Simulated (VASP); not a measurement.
Set up this calculation in VASP 6.6.1, as the native input.

| Quantity | Value |
| --- | --- |
| Task | single point |
| Functional | PBE |
| Potentials or basis | VASP PAW PBE potentials, release 64 (C) |
| Cutoff | 520 eV |
| k mesh | 2 × 2 × 2 |
| Occupations | gaussian, width 0.02 eV |
| Spin | no spin polarisation |
| Dipole correction | no |
| Further INCAR settings | LREAL = Auto; ALGO = Normal; EDIFF = 1e-06; NBANDS = 163 |

The structure of C (a cell with a defect) lies in POSCAR:

```
C
1.0
    7.1400000000      0.0000000000      0.0000000000
    0.0000000000      7.1400000000      0.0000000000
    0.0000000000      0.0000000000      7.1400000000
C
63
Direct
    0.5004373950     -0.0020603641     -0.0007056022
    0.6344574230      0.1166392157      0.1190292717
    0.7840047619      0.2161574230     -0.0125690476
    0.8835225490      0.3657043417      0.1190292717
    0.7499343137     -0.0035915966      0.2530271709
    0.8751310924      0.1250308123      0.3765669468
   -0.0030450980      0.0032068627      0.0155760504
    0.1255383754      0.1256735294      0.1286030812
    0.2504717087      0.2497554622      0.0000801120
    0.3777128852      0.3737845938      0.1233144258
    0.5032219888      0.4969399160     -0.0015305322
    0.6263773109      0.6224488796      0.1233144258
    0.7504064426      0.7496901961      0.0000801120
    0.8744882353      0.8746235294      0.1286030812
    0.2513593838     -0.0007061625      0.2517397759
    0.3769196078      0.1247280112      0.3732805322
    0.5055627451      0.2484890756      0.2449333333
    0.6270848739      0.3730768908      0.3721308123
    0.7516726891      0.4945990196      0.2449333333
    0.8754337535      0.6232421569      0.3732805322
    0.4978443978     -0.0005603641      0.4991862745
    0.6240407563      0.1250284314      0.6254586835
    0.7505621849      0.2495995798      0.5001549020
    0.8751334734      0.3761211485      0.6254586835
    0.7356123249     -0.0071855742      0.7417579832
    0.0022222689      0.4997243697     -0.0007056022
    0.1256295518      0.6253805322      0.1253494398
    0.2481732493      0.7519885154      0.0011495798
    0.3747813725      0.8745322129      0.1253494398
    0.0037533613      0.2502274510      0.2530271709
    0.1265719888      0.3762487395      0.3761134454
    0.2519085434      0.4998007003      0.2495039216
    0.3752519608      0.6249098039      0.3748193277
    0.5003610644      0.7482532213      0.2495039216
    0.6239130252      0.8735899160      0.3761134454
   -0.0014763305      0.0016380952      0.5025654062
    0.1216788515      0.1275492997      0.6282432773
    0.2516399160      0.2515878151      0.4990096639
    0.3750865546      0.3758438375      0.6238359944
    0.5008676471      0.4992941176      0.4979731092
    0.6243179272      0.6250752101      0.6238359944
    0.7485739496      0.7485218487      0.4990095238
    0.8726126050      0.8784827731      0.6282432773
    0.2468351541      0.0028634454      0.7522036415
    0.3748418768      0.1255892157      0.8758032213
    0.5000015406      0.2501266106      0.7490371148
    0.6288021008      0.3713598039      0.8678396359
    0.7500351541      0.5001603641      0.7490371148
    0.8745725490      0.6253198880      0.8758032213
    0.0008679272      0.7488025210      0.2517396359
    0.1243921569      0.8757697479      0.3769911765
    0.0007222689      0.5023173669      0.4991862745
    0.1237784314      0.6276222689      0.6261675070
    0.2493046218      0.7508571429      0.5007871148
    0.3725396359      0.8763833333      0.6261675070
    0.0073471989      0.2645494398      0.7417581232
    0.1251871148      0.3760056022      0.8744289916
    0.2511124650      0.5024830532      0.7487173669
    0.3743483193      0.6258135854      0.8741554622
    0.4976787115      0.7490494398      0.7487173669
    0.6241563025      0.8749746499      0.8744289916
   -0.0027016807      0.7533266106      0.7522036415
    0.1173119048      0.8828498599      0.8769556022
```

These files were run (other wordings do the same):

INCAR

```
  ALGO = Normal
  EDIFF = 1E-6
  ENCUT = 520
  GGA = PE
  GGA_COMPAT = False
  ISIF = 2
  ISMEAR = 0
  LASPH = True
  LCHARG = False
  LREAL = Auto
  LWAVE = False
  NBANDS = 163
  NELM = 120
  PREC = Accurate
  SIGMA = 0.02
```

KPOINTS

```
k-points
0
Gamma
  2 2 2
```

Potentials or basis: VASP PAW PBE potentials, release 64 (C).

The run is started by

```console
$ cat potpaw_PBE.64/C/POTCAR > POTCAR
$ mpirun -np 1 vasp_std > vasp.out
```

It gave:

```yaml
Pressure: -0.2 GPa
Largest_force: 3.821 eV/Å
Band_gap_on_the_k_mesh: zero (bands 126 and 127 overlap by 0.29 eV)
```

Caveat: the k points lie up to 0.44 Å⁻¹ apart.

Run time: 11 min on 1 thread of Intel(R) Xeon(R) Platinum 8488C (Sapphire Rapids), on a shared host, peak memory 0.52 GiB.
